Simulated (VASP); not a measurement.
# EuS (Fm-3m) in VASP: notebook

Runs on EuS. Level: revPBE+D4+U. Tasks: single point.

All numbers are computed with VASP 6.6.1; they aren't measurements. Logs are shortened: lines on timing, memory, paths and dates and some standing lists are left out, and cuts for length are marked.

### Step 1. The cell of the first run

The structure is cubic, space group Fm-3m (No. 225). Conventional cell: a = 5.957 Å, b = 5.957 Å, c = 5.957 Å, α = 90.00°, β = 90.00°, γ = 90.00°. Within 3.9 Å of Eu (site symmetry m-3m) lie 6 S at 2.98 Å. S (site symmetry m-3m) has 6 Eu at 2.98 Å within 3.9 Å.

### Step 2. Single point, revPBE+D4+U, collinear spin, ferromagnetic start

INCAR

```
ALGO     = Normal         # electronic algorithm
EDIFF    = 1E-6           # SCF threshold, eV
ENCUT    = 600            # plane-wave cutoff, eV
GGA      = RE             # functional
GGA_COMPAT= False        
ISIF     = 2              # what is computed and relaxed
ISMEAR   = -1             # smearing method
ISPIN    = 2              # spin polarisation
IVDW     = 13             # dispersion correction
LASPH    = True           # aspherical terms in the spheres
LCHARG   = False          # write CHGCAR
LDAU     = True           # DFT+U
LDAUJ    = 0 0          
LDAUL    = 3 -1           # shell
LDAUPRINT= 1            
LDAUTYPE = 2            
LDAUU    = 1.5 0          # U, eV
LMAXMIX  = 6              # l up to which the mixer works
LORBIT   = 11             # projections on sites
LREAL    = False          # projectors in reciprocal space
LWAVE    = False          # write WAVECAR
MAGMOM   = 4.9 0          # initial moments
NBANDS   = 22             # bands
NELM     = 200            # most SCF steps
PREC     = Accurate       # precision mode
SIGMA    = 0.1            # smearing width, eV
```

KPOINTS

```
k-points
0
Gamma
  8 8 8
```

POSCAR

```
EuS
1.0
    0.0000000000      2.9785000000      2.9785000000
    2.9785000000      0.0000000000      2.9785000000
    2.9785000000      2.9785000000      0.0000000000
Eu S
1 1
Direct
    0.0000000000      0.0000000000      0.0000000000
    0.5000000000      0.5000000000      0.5000000000
```

Potentials or basis: VASP PAW PBE potentials, release 64 (Eu, S).

Started as:

```
$ cat potpaw_PBE.64/Eu/POTCAR potpaw_PBE.64/S/POTCAR > POTCAR
$ mpirun -np 1 vasp_std > vasp.out
```

OUTCAR:

```text
EDIFF = 1E-6
   ENCUT = 600
   GGA = RE
   ISIF = 2
   ISMEAR = -1
   ISPIN = 2
   IVDW = 13
   LASPH = True
   LORBIT = 11
   LREAL = False
   NELM = 200
   PREC = Accurate

 ion  position               nearest neighbor table
   1  0.000  0.000  0.000-   2 2.98   2 2.98   2 2.98   2 2.98   2 2.98   2 2.98
   2  0.500  0.500  0.500-   1 2.98   1 2.98   1 2.98   1 2.98   1 2.98   1 2.98

  LATTYP: Found a face centered cubic cell.
 ALAT       =     5.9570000000

  Lattice vectors:

 A1 = (   0.0000000000,   2.9785000000,   2.9785000000)
 A2 = (   2.9785000000,   0.0000000000,   2.9785000000)
 A3 = (   2.9785000000,   2.9785000000,   0.0000000000)

Analysis of symmetry for initial positions (statically):
=====================================================================
 Subroutine PRICEL returns:
 Original cell was already a primitive cell.

 Routine SETGRP: Setting up the symmetry group for a
 face centered cubic supercell.

 Subroutine GETGRP returns: Found 48 space group operations
 (whereof 48 operations were pure point group operations)
 out of a pool of 48 trial point group operations.

The static configuration has the point symmetry O_h .

Analysis of symmetry for dynamics (positions and initial velocities):
=====================================================================
 Subroutine PRICEL returns:
 Original cell was already a primitive cell.

 Routine SETGRP: Setting up the symmetry group for a
 face centered cubic supercell.

 Subroutine GETGRP returns: Found 48 space group operations
 (whereof 48 operations were pure point group operations)
 out of a pool of 48 trial point group operations.

The dynamic configuration has the point symmetry O_h .

Analysis of structural, dynamic, and magnetic symmetry:
=====================================================================
 Subroutine PRICEL returns:
 Original cell was already a primitive cell.

 Routine SETGRP: Setting up the symmetry group for a
 face centered cubic supercell.

 Subroutine GETGRP returns: Found 48 space group operations
 (whereof 48 operations were pure point group operations)
 out of a pool of 48 trial point group operations.

The overall configuration has the point symmetry O_h .

 Subroutine INISYM returns: Found 48 space group operations
 (whereof 48 operations are pure point group operations),
 and found     1 'primitive' translations

----------------------------------------------------------------------------------------

                                     Primitive cell

  volume of cell :      52.8473

  direct lattice vectors                    reciprocal lattice vectors
     0.000000000  2.978500000  2.978500000    -0.167869733  0.167869733  0.167869733
     2.978500000  0.000000000  2.978500000     0.167869733 -0.167869733  0.167869733
     2.978500000  2.978500000  0.000000000     0.167869733  0.167869733 -0.167869733

  length of vectors
     4.212235096  4.212235096  4.212235096     0.290758907  0.290758907  0.290758907

  position of ions in fractional coordinates (direct lattice)
[... 114 lines left out ...]
 spin polarized calculation
  energy-cutoff  :      600.00
  volume of cell :       52.85
 maximum number of plane-waves:      1807
 NGX is ok and might be reduce to    36
   NGX = 17   NGY = 17   NGZ = 17

atom =   1  type =  1  l = 3

 onsite density matrix

spin component  1

  0.9555 -0.0000 -0.0057  0.0000 -0.0000 -0.0000  0.0000
 -0.0000  0.9612 -0.0000 -0.0000 -0.0000  0.0000 -0.0000
 -0.0057 -0.0000  0.9584  0.0000 -0.0000  0.0000 -0.0000
  0.0000 -0.0000  0.0000  0.9511 -0.0000 -0.0000  0.0000
 -0.0000 -0.0000 -0.0000 -0.0000  0.9584 -0.0000  0.0057
 -0.0000  0.0000  0.0000 -0.0000 -0.0000  0.9628  0.0000
  0.0000 -0.0000 -0.0000  0.0000  0.0057  0.0000  0.9555

spin component  2

  0.0025 -0.0000  0.0012  0.0000  0.0000  0.0000 -0.0000
 -0.0000  0.0000  0.0000  0.0000  0.0000 -0.0000  0.0000
  0.0012  0.0000  0.0019 -0.0000  0.0000  0.0000 -0.0000
  0.0000  0.0000 -0.0000  0.0035 -0.0000 -0.0000 -0.0000
  0.0000  0.0000  0.0000 -0.0000  0.0019 -0.0000 -0.0012
  0.0000 -0.0000  0.0000 -0.0000 -0.0000  0.0010 -0.0000
 -0.0000  0.0000 -0.0000 -0.0000 -0.0012 -0.0000  0.0025

 occupancies and eigenvectors

  o =  0.0000  v =  0.0000  0.0000  0.0000  0.0000  0.0000  0.0000  0.0000 -0.0000 -1.0000  0.0000 -0.0000 -0.0000 -0.0000  0.0000      0.0000  0.0000  0.0000  0.0000  0.0000  0.0000  0.0000  0.0000  0.0000  0.0000  0.0000  0.0000  0.0000  0.0000
  o =  0.0010  v =  0.0000  0.0000  0.0000  0.0000  0.0000  0.0000  0.0000 -0.6124  0.0000  0.7906  0.0000 -0.0019 -0.0000 -0.0015      0.0000  0.0000  0.0000  0.0000  0.0000  0.0000  0.0000  0.0000  0.0000  0.0000  0.0000  0.0000  0.0000  0.0000
  o =  0.0010  v =  0.0000  0.0000  0.0000  0.0000  0.0000  0.0000  0.0000 -0.0015  0.0000  0.0019  0.0000  0.7906  0.0003  0.6124      0.0000  0.0000  0.0000  0.0000  0.0000  0.0000  0.0000  0.0000  0.0000  0.0000  0.0000  0.0000  0.0000  0.0000
  o =  0.0010  v =  0.0000  0.0000  0.0000  0.0000  0.0000  0.0000  0.0000  0.0000  0.0000 -0.0000 -0.0000  0.0002 -1.0000  0.0002      0.0000  0.0000  0.0000  0.0000  0.0000  0.0000  0.0000  0.0000  0.0000  0.0000  0.0000  0.0000  0.0000  0.0000
  o =  0.0035  v =  0.0000  0.0000  0.0000  0.0000  0.0000  0.0000  0.0000  0.0001  0.0000  0.0000 -1.0000  0.0001  0.0000 -0.0001      0.0000  0.0000  0.0000  0.0000  0.0000  0.0000  0.0000  0.0000  0.0000  0.0000  0.0000  0.0000  0.0000  0.0000
  o =  0.0035  v =  0.0000  0.0000  0.0000  0.0000  0.0000  0.0000  0.0000  0.0133  0.0000  0.0103 -0.0001 -0.6123  0.0000  0.7905      0.0000  0.0000  0.0000  0.0000  0.0000  0.0000  0.0000  0.0000  0.0000  0.0000  0.0000  0.0000  0.0000  0.0000
  o =  0.0035  v =  0.0000  0.0000  0.0000  0.0000  0.0000  0.0000  0.0000  0.7905 -0.0000  0.6123  0.0001  0.0103  0.0000 -0.0133      0.0000  0.0000  0.0000  0.0000  0.0000  0.0000  0.0000  0.0000  0.0000  0.0000  0.0000  0.0000  0.0000  0.0000
  o =  0.9511  v =  0.0002 -0.0000  0.0001 -0.9775 -0.1291 -0.0000  0.1667  0.0000  0.0000  0.0000  0.0000  0.0000  0.0000  0.0000      0.0000  0.0000  0.0000  0.0000  0.0000  0.0000  0.0000  0.0000  0.0000  0.0000  0.0000  0.0000  0.0000  0.0000
  o =  0.9511  v = -0.0068  0.0000 -0.0052  0.2108 -0.5986  0.0000  0.7728  0.0000  0.0000  0.0000  0.0000  0.0000  0.0000  0.0000      0.0000  0.0000  0.0000  0.0000  0.0000  0.0000  0.0000  0.0000  0.0000  0.0000  0.0000  0.0000  0.0000  0.0000
  o =  0.9511  v =  0.7905 -0.0000  0.6123  0.0020 -0.0051 -0.0000  0.0066  0.0000  0.0000  0.0000  0.0000  0.0000  0.0000  0.0000      0.0000  0.0000  0.0000  0.0000  0.0000  0.0000  0.0000  0.0000  0.0000  0.0000  0.0000  0.0000  0.0000  0.0000
  o =  0.9612  v = -0.0000 -1.0000  0.0000  0.0000 -0.0000  0.0000 -0.0000  0.0000  0.0000  0.0000  0.0000  0.0000  0.0000  0.0000      0.0000  0.0000  0.0000  0.0000  0.0000  0.0000  0.0000  0.0000  0.0000  0.0000  0.0000  0.0000  0.0000  0.0000
  o =  0.9628  v =  0.0004  0.0000 -0.0005  0.0000 -0.0383  0.9988 -0.0297  0.0000  0.0000  0.0000  0.0000  0.0000  0.0000  0.0000      0.0000  0.0000  0.0000  0.0000  0.0000  0.0000  0.0000  0.0000  0.0000  0.0000  0.0000  0.0000  0.0000  0.0000
  o =  0.9628  v =  0.0010  0.0000 -0.0013  0.0000 -0.7896 -0.0485 -0.6117  0.0000  0.0000  0.0000  0.0000  0.0000  0.0000  0.0000      0.0000  0.0000  0.0000  0.0000  0.0000  0.0000  0.0000  0.0000  0.0000  0.0000  0.0000  0.0000  0.0000  0.0000
  o =  0.9628  v =  0.6124 -0.0000 -0.7906 -0.0000  0.0013 -0.0006  0.0010  0.0000  0.0000  0.0000  0.0000  0.0000  0.0000  0.0000      0.0000  0.0000  0.0000  0.0000  0.0000  0.0000  0.0000  0.0000  0.0000  0.0000  0.0000  0.0000  0.0000  0.0000

 number of electron      22.9999997 magnetization       6.9893962

 Free energy of the ion-electron system (eV)
  ---------------------------------------------------
  ext. energy  EPLUGINS =         0.00000000
  ---------------------------------------------------
  free energy    TOTEN  =       -19.18699911 eV

  energy without entropy =      -19.15511126  energy(sigma->0) =      -19.17105518

 E-fermi :   4.3471     XC(G=0):  -9.4772

 val. band max:        4.3409796481   @ k =   0.5000   0.5000   0.0000
 cond. band min:       4.3820024598   @ k =   0.5000   0.3750   0.0000
 fundamental gap:      0.0410228117
 Fermi energy:         4.3470921117

 spin component 1

 k-point     1 :       0.0000    0.0000    0.0000
  band No.  band energies     occupation
      1     -36.9318      1.00000
      2     -15.6837      1.00000
      3     -15.6837      1.00000
      4     -15.6837      1.00000
      5      -9.0851      1.00000
      6       1.5678      1.00000
[... 1193 lines left out ...]
     21      11.7656      0.00000
     22      12.4940      0.00000

 [... further k-points ...]

------------------------ aborting loop because EDIFF is reached ----------------------------------------

  DFT-D4 for vdW energy calculation

  Edisp (eV):   -0.86264

  FORCE on cell =-STRESS in cart. coord.  units (eV):
  Direction    XX          YY          ZZ          XY          YZ          ZX
  --------------------------------------------------------------------------------------
  -------------------------------------------------------------------------------------
  Total      -0.96018    -0.96018    -0.96018    -0.00000    -0.00000     0.00000
  in kB     -29.10999   -29.10999   -29.10999    -0.00000    -0.00000     0.00000
  external pressure =      -29.11 kB  Pullay stress =        0.00 kB

 VOLUME and BASIS-vectors are now :
 -----------------------------------------------------------------------------
  energy-cutoff  :      600.00
  volume of cell :       52.85
      direct lattice vectors                 reciprocal lattice vectors
     0.000000000  2.978500000  2.978500000    -0.167869733  0.167869733  0.167869733
     2.978500000  0.000000000  2.978500000     0.167869733 -0.167869733  0.167869733
     2.978500000  2.978500000  0.000000000     0.167869733  0.167869733 -0.167869733

 POSITION                                       TOTAL-FORCE (eV/Angst)
 -----------------------------------------------------------------------------------
      0.00000      0.00000      0.00000         0.000000      0.000000     -0.000000
      2.97850      2.97850      2.97850         0.000000      0.000000      0.000000
 -----------------------------------------------------------------------------------
    total drift:                                0.000000      0.000000      0.000000

  FREE ENERGIE OF THE ION-ELECTRON SYSTEM (eV)
  ---------------------------------------------------
  free  energy   TOTEN  =       -20.0496406072 eV

  energy  without entropy=      -20.0177527593  energy(sigma->0) =      -20.03369668

 total charge

# of ion       s       p       d       f       tot
--------------------------------------------------
    1        2.029   5.784   0.283   6.709  14.805
    2        1.317   2.449   0.000   0.000   3.766
--------------------------------------------------
tot          3.347   8.232   0.283   6.709  18.571

 magnetization (x)

# of ion       s       p       d       f       tot
--------------------------------------------------
    1       -0.016  -0.118   0.078   6.683   6.628
    2       -0.007  -0.068   0.000   0.000  -0.075
--------------------------------------------------
tot         -0.023  -0.186   0.078   6.683   6.553
```

Wall time 2.2 min (1 thread of Intel Xeon Platinum 8488C (Sapphire Rapids), shared host); peak memory 0.29 GiB.

What came out:

```yaml
Free_energy: -20.0496 eV
Pressure: -2.9 GPa
Band_gap_on_the_k_mesh: zero (filled and empty bands overlap)
Net_moment: 6.99 μB per cell
Site_moments: Eu +6.63; S -0.07 μB
Valence_electrons_inside_the_program's_atomic_spheres: Eu 14.80; S 3.77
Dispersion_energy_per_atom: -0.431 eV
```

Levels at points of the mesh, in eV from the Fermi level:
Spin up:
```tsv
k point	band 11	band 12	band 13	band 14	band 15	band 16	band 17	band 18	band 19	band 20
(0.00, 0.00, 0.00)	-0.50	-0.50	-0.14	-0.14	-0.14	0.95	1.21	1.21	1.21	2.07
(0.50, 0.00, 0.00)	-0.62	-0.53	-0.53	-0.50	-0.50	3.03	3.36	3.80	3.80	6.68
(0.50, 0.50, 0.00)	-0.56	-0.55	-0.55	-0.52	-0.31	-0.31	3.21	3.37	4.65	4.84
```
Spin down:
| k point | band 4 | band 5 | band 6 | band 7 | band 8 | band 9 | band 10 | band 11 | band 12 | band 13 |
| --- | --- | --- | --- | --- | --- | --- | --- | --- | --- | --- |
| (0.00, 0.00, 0.00) | -17.75 | -13.44 | -2.58 | -2.58 | -2.58 | 1.61 | 1.98 | 1.98 | 1.98 | 2.84 |
| (0.50, 0.00, 0.00) | -17.78 | -12.48 | -5.07 | -3.71 | -3.71 | 3.16 | 4.18 | 4.88 | 4.88 | 5.08 |
| (0.50, 0.50, 0.00) | -17.88 | -13.11 | -3.71 | -2.94 | -2.94 | -0.01 | 4.07 | 4.10 | 5.33 | 5.53 |

Eigenvalues of the final occupation matrices:
| site | spin | trace | eigenvalues |
| --- | --- | --- | --- |
| site 1 f | 1 | 6.70 | 0.95 0.95 0.95 0.96 0.96 0.96 0.96 |
| site 1 f | 2 | 0.01 | 0.00 0.00 0.00 0.00 0.00 0.00 0.00 |

Caveat: the PAW data sets were made with another functional, which shifts forces and pressure a little; spin-orbit coupling is left out, which moves the levels of the heavy elements; a cell with one magnetic atom can't hold antiferromagnetic order, which such compounds often take.

(Part 1 of 2 ends here.)
